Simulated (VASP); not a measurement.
# SiO2 (P3_221) in VASP: single point with PBE

Aim: the single point of SiO2 with PBE.

Program: VASP 6.6.1. These are calculated values, not measurements. Logs are shortened: lines on timing, memory, paths and dates and some standing lists are left out, and cuts for length are marked.

## 1. The cell of the first run

Symmetry: P3_221, No. 154, trigonal system. The conventional cell has a = 5.021 Å, b = 5.021 Å, c = 5.509 Å, α = 90.00°, β = 90.00°, γ = 120.00°. Within 2.2 Å of Si (site symmetry 2) lie 4 O at 1.63 Å. O (site symmetry 1) has 2 Si at 1.63 Å within 2.2 Å.

## 2. Single point, PBE

File INCAR:

```
PREC = Accurate
ENCUT = 600
EDIFF = 1E-6
ISMEAR = -1
SIGMA = 0.01
LREAL = F
LASPH = T
NELM = 120
ALGO = Normal
ISIF = 2
LWAVE = F
LCHARG = T
GGA = PE
LELF = T
LVHAR = T
NBANDS = 63
GGA_COMPAT = F
```

File KPOINTS:

```
regular mesh
0
Gamma
  2 2 1
```

File POSCAR:

```
SiO2
1.0
    5.0208190288      0.0000000007      0.0000000000
   -2.5104095138      4.3481568257      0.0000000000
    0.0000000000      0.0000000000     11.0185484200
Si O
6 12
Direct
    0.0000000000      0.4764746600      0.1666666667
    0.5235253400      0.5235253400      0.0000000000
    0.4764746600      0.0000000000      0.3333333333
    0.0000000000      0.4764746600      0.6666666667
    0.5235253400      0.5235253400      0.5000000000
    0.4764746600      0.0000000000      0.8333333333
    0.1585800900      0.7441371900      0.2694252500
    0.5855571000      0.8414199100      0.4360919167
    0.2558628100      0.4144429000      0.1027585833
    0.4144429000      0.2558628100      0.3972414167
    0.8414199100      0.5855571000      0.0639080833
    0.7441371900      0.1585800900      0.2305747500
    0.1585800900      0.7441371900      0.7694252500
    0.5855571000      0.8414199100      0.9360919167
    0.2558628100      0.4144429000      0.6027585833
    0.4144429000      0.2558628100      0.8972414167
    0.8414199100      0.5855571000      0.5639080833
    0.7441371900      0.1585800900      0.7305747500
```

Potentials or basis: VASP PAW PBE potentials, release 64 (Si, O).

Started as:

```
$ cat potpaw_PBE.64/Si/POTCAR potpaw_PBE.64/O/POTCAR > POTCAR
$ mpirun -np 1 vasp_std > vasp.out
```

OUTCAR:

```text
PREC = Accurate
   ENCUT = 600
   EDIFF = 1E-6
   ISMEAR = -1
   LREAL = F
   LASPH = T
   NELM = 120
   ISIF = 2
   GGA = PE

 ion  position               nearest neighbor table
   1  0.000  0.476  0.167-  12 1.63   9 1.63   7 1.63  11 1.63   3 3.12   3 3.12   2 3.12   2 3.12

   2  0.524  0.524  0.000-  14 1.63  11 1.63  16 1.63   9 1.63   6 3.12   6 3.12   1 3.12   1 3.12

   3  0.476  0.000  0.333-   7 1.63  10 1.63  12 1.63   8 1.63   1 3.12   1 3.12   5 3.12   5 3.12
[... 26 lines left out ...]
 A1 = (   5.0208190288,   0.0000000007,   0.0000000000)
 A2 = (  -2.5104095138,   4.3481568257,   0.0000000000)
 A3 = (   0.0000000000,   0.0000000000,  11.0185484200)

Analysis of symmetry for initial positions (statically):
=====================================================================
 Subroutine PRICEL returns following result:

  LATTYP: Found a hexagonal cell.
 ALAT       =     5.0208190288
 C/A-ratio  =     1.0972859564

  Lattice vectors:

 A1 = (   5.0208190288,   0.0000000007,   0.0000000000)
 A2 = (  -2.5104095138,   4.3481568257,   0.0000000000)
 A3 = (   0.0000000000,   0.0000000000,   5.5092742100)

   2 primitive cells build up your supercell.

 Routine SETGRP: Setting up the symmetry group for a
 hexagonal supercell.

 Subroutine GETGRP returns: Found  6 space group operations
 (whereof  2 operations were pure point group operations)
 out of a pool of 24 trial point group operations.

The static configuration has the point symmetry C_2 .
 The point group associated with its full space group is D_3 .

Analysis of symmetry for dynamics (positions and initial velocities):
=====================================================================
 Subroutine PRICEL returns following result:

  LATTYP: Found a hexagonal cell.
 ALAT       =     5.0208190288
 C/A-ratio  =     1.0972859564

  Lattice vectors:

 A1 = (   5.0208190288,   0.0000000007,   0.0000000000)
 A2 = (  -2.5104095138,   4.3481568257,   0.0000000000)
 A3 = (   0.0000000000,   0.0000000000,   5.5092742100)

   2 primitive cells build up your supercell.

 Routine SETGRP: Setting up the symmetry group for a
 hexagonal supercell.

 Subroutine GETGRP returns: Found  6 space group operations
 (whereof  2 operations were pure point group operations)
 out of a pool of 24 trial point group operations.
[... 99 lines left out ...]
   ISIF   =      2    stress and relaxation
   ISYM   =      2    0-nonsym 1-usesym 2-fastsym
   POTIM  = 0.5000    time-step for ionic-motion
   TEBEG  =    0.0;   TEEND  =   0.0 temperature during run
   PSTRESS=    0.0 pullay stress
   NELECT =      96.0000    total number of electrons
   NUPDOWN=      -1.0000    fix difference up-down
   EMIN   =  10.00;   EMAX   =-10.00  energy-range for DOS
   EFERMI =   0.00;   METHOD = LEGACY
   ISMEAR =    -1;   SIGMA  =   0.01  broadening in eV -4-tet -1-fermi 0-gaus
   EFERMI_NEDOS =   21; number of points for ismear=-14 and -15
   IALGO  =     38    algorithm
   IMIX   =      4    mixing-type and parameters
     AMIX     =   0.40;   BMIX     =  1.00
     AMIX_MAG =   1.60;   BMIX_MAG =  1.00
  volume/ion in A,a.u.               =      13.36        90.18
  Fermi-wavevector in a.u.,A,eV,Ry     =   1.205306  2.277697 19.766023  1.452762
  Thomas-Fermi vector in A             =   2.341006
   LORBIT       =      0    0 simple, 1 ext, 2 COOP (PROOUT), +10 PAW based schemes
   GGA     = PE    functional components
   LHFCALC =     F    Hartree Fock is set to
   AEXX    =    0.0000 exact exchange contribution
   IVDW    =     0    specifies the selected vdW correction
   LEPSILON=     F    determine dielectric tensor
   LRPA    =     F    only Hartree local field effects (RPA)
 non-spin polarized calculation
  energy-cutoff  :      600.00
  volume of cell :      240.55
 maximum number of plane-waves:      8040
   NGX = 21   NGY = 21   NGZ = 45

 number of electron      96.0000009 magnetization

 Free energy of the ion-electron system (eV)
  ---------------------------------------------------
  ext. energy  EPLUGINS =         0.00000000
  ---------------------------------------------------
  free energy    TOTEN  =      -142.32642675 eV

  energy without entropy =     -142.32642675  energy(sigma->0) =     -142.32642675

 E-fermi :   0.8741     XC(G=0):  -8.8973

 val. band max:        0.6170356777   @ k =   0.5000   0.0000   0.0000
 cond. band min:       6.3118963637   @ k =   0.0000   0.0000   0.0000
 fundamental gap:      5.6948606859
 Fermi energy:         0.8740537584

 k-point     1 :       0.0000    0.0000    0.0000
  band No.  band energies     occupation
      1     -18.6099      2.00000
      2     -18.1749      2.00000
      3     -18.1749      2.00000
      4     -17.1709      2.00000
      5     -17.1709      2.00000
      6     -16.5740      2.00000
[... 52 lines left out ...]
     59      11.0519      0.00000
     60      11.0559      0.00000

 k-point     2 :       0.5000    0.0000    0.0000
  band No.  band energies     occupation
      1     -18.1574      2.00000
      2     -18.1052      2.00000
      3     -17.7094      2.00000
      4     -17.6853      2.00000
      5     -17.2331      2.00000
      6     -17.1349      2.00000
[... 52 lines left out ...]
     59      10.8477      0.00000
     60      10.8725      0.00000
 [bands above 60 left out]

------------------------ aborting loop because EDIFF is reached ----------------------------------------

  FORCE on cell =-STRESS in cart. coord.  units (eV):
  Direction    XX          YY          ZZ          XY          YZ          ZX
  --------------------------------------------------------------------------------------
  -------------------------------------------------------------------------------------
  Total       -0.3866642     -0.3866642     -0.2489832     -0.0000000      0.0000000      0.0000000
  in kB       -2.5753743     -2.5753743     -1.6583513     -0.0000000      0.0000000      0.0000000
  external PRESSURE =      -2.2696999 kB  Pullay stress =       0.0000000 kB

 VOLUME and BASIS-vectors are now :
 -----------------------------------------------------------------------------
  energy-cutoff  :      600.00
  volume of cell :      240.55
      direct lattice vectors                 reciprocal lattice vectors
     5.020819029  0.000000001  0.000000000     0.199170692  0.114991253  0.000000000
    -2.510409514  4.348156826  0.000000000    -0.000000000  0.229982505  0.000000000
     0.000000000  0.000000000 11.018548420     0.000000000  0.000000000  0.090756056

 POSITION                                       TOTAL-FORCE (eV/Angst)
 -----------------------------------------------------------------------------------
     -1.19615      2.07179      1.83642         0.006586     -0.011407     -0.000000
      1.31426      2.27637      0.00000         0.006586      0.011407     -0.000000
      2.39229      0.00000      3.67285        -0.013172     -0.000000     -0.000000
     -1.19615      2.07179      7.34570         0.006586     -0.011407     -0.000000
      1.31426      2.27637      5.50927         0.006586      0.011407     -0.000000
      2.39229      0.00000      9.18212        -0.013172     -0.000000     -0.000000
[... 10 lines left out ...]
      2.75463      2.54609      6.21345        -0.006687     -0.007077      0.008401
      3.33808      0.68953      8.04987        -0.002785      0.009329      0.008401
 -----------------------------------------------------------------------------------
    total drift:                               -0.000001     -0.000002      0.000000

  FREE ENERGIE OF THE ION-ELECTRON SYSTEM (eV)
  ---------------------------------------------------
  free  energy   TOTEN  =      -142.3264267549 eV

  energy  without entropy=     -142.3264267549  energy(sigma->0) =     -142.32642675
```

OSZICAR:

```text
N       E                     dE             d eps       ncg     rms          rms(c)
DAV:   1     0.675882315297E+03    0.67588E+03   -0.54369E+04   252   0.158E+03
DAV:   2    -0.105711253625E+03   -0.78159E+03   -0.75800E+03   314   0.341E+02
DAV:   3    -0.160362325694E+03   -0.54651E+02   -0.54366E+02   304   0.955E+01
DAV:   4    -0.161145286802E+03   -0.78296E+00   -0.78090E+00   312   0.124E+01
DAV:   5    -0.161161200922E+03   -0.15914E-01   -0.15904E-01   296   0.168E+00    0.351E+01
DAV:   6    -0.142254290036E+03    0.18907E+02   -0.78754E+01   296   0.338E+01    0.163E+01
DAV:   7    -0.142295091508E+03   -0.40801E-01   -0.19343E+00   312   0.508E+00    0.605E+00
DAV:   8    -0.142298185467E+03   -0.30940E-02   -0.87572E-02   304   0.167E+00    0.241E+00
DAV:   9    -0.142323000937E+03   -0.24815E-01   -0.50969E-02   280   0.124E+00    0.432E-01
DAV:  10    -0.142326494121E+03   -0.34932E-02   -0.75665E-03   296   0.342E-01    0.147E-01
DAV:  11    -0.142326394745E+03    0.99376E-04   -0.18017E-03   280   0.182E-01    0.165E-02
DAV:  12    -0.142326417228E+03   -0.22483E-04   -0.54806E-05   336   0.293E-02    0.215E-02
DAV:  13    -0.142326424674E+03   -0.74459E-05   -0.24775E-05   280   0.196E-02    0.482E-03
DAV:  14    -0.142326426754E+03   -0.20802E-05   -0.15898E-06   216   0.554E-03    0.112E-03
DAV:  15    -0.142326426755E+03   -0.85856E-09   -0.15367E-07   208   0.196E-03
   1 F= -.14232643E+03 E0= -.14232643E+03  d E =-.275729E-11
```

stdout:

```text
POSCAR found type information on POSCAR SiO
 POSCAR found :  2 types and      18 ions
 scaLAPACK will be used
 -----------------------------------------------------------------------------
|                                                                             |
|                                                                             |
|     You have a (more or less) 'large supercell' and for larger cells it     |
|     might be more efficient to use real-space projection operators.         |
|     Therefore, try LREAL= Auto in the INCAR file.                           |
|     Mind: For very accurate calculation, you might also keep the            |
|     reciprocal projection scheme (i.e. LREAL=.FALSE.).                      |
|                                                                             |
 -----------------------------------------------------------------------------

 LDA part: xc-table for (Slater+PW92), standard interpolation
 POSCAR, INCAR and KPOINTS ok, starting setup
 FFT: planning ... GRIDC
 FFT: planning ... GRID_SOFT
 FFT: planning ... GRID
 WAVECAR not read
 entering main loop
```

It took 1.9 min on 1 thread of Intel Xeon 8481C, shared host; peak memory 0.36 GiB.

Results:

| Property | Result |
| --- | --- |
| Free energy | -142.3264 eV |
| Pressure | -0.2 GPa |
| Largest force | 0.013 eV/Å |
| Band gap on the k mesh | 5.69 eV |

Forces in eV/Å, atoms in the order of the input:
```
Si   0.007 -0.011  0.000
Si   0.007  0.011  0.000
Si  -0.013  0.000  0.000
Si   0.007 -0.011  0.000
Si   0.007  0.011  0.000
Si  -0.013  0.000  0.000
O    0.009  0.002 -0.008
O   -0.003 -0.009 -0.008
O   -0.007  0.007 -0.008
O    0.009 -0.002  0.008
O   -0.007 -0.007  0.008
O   -0.003  0.009  0.008
O    0.009  0.002 -0.008
O   -0.003 -0.009 -0.008
O   -0.007  0.007 -0.008
O    0.009 -0.002  0.008
O   -0.007 -0.007  0.008
O   -0.003  0.009  0.008
```

Caveat: the k points lie up to 0.72 Å⁻¹ apart.
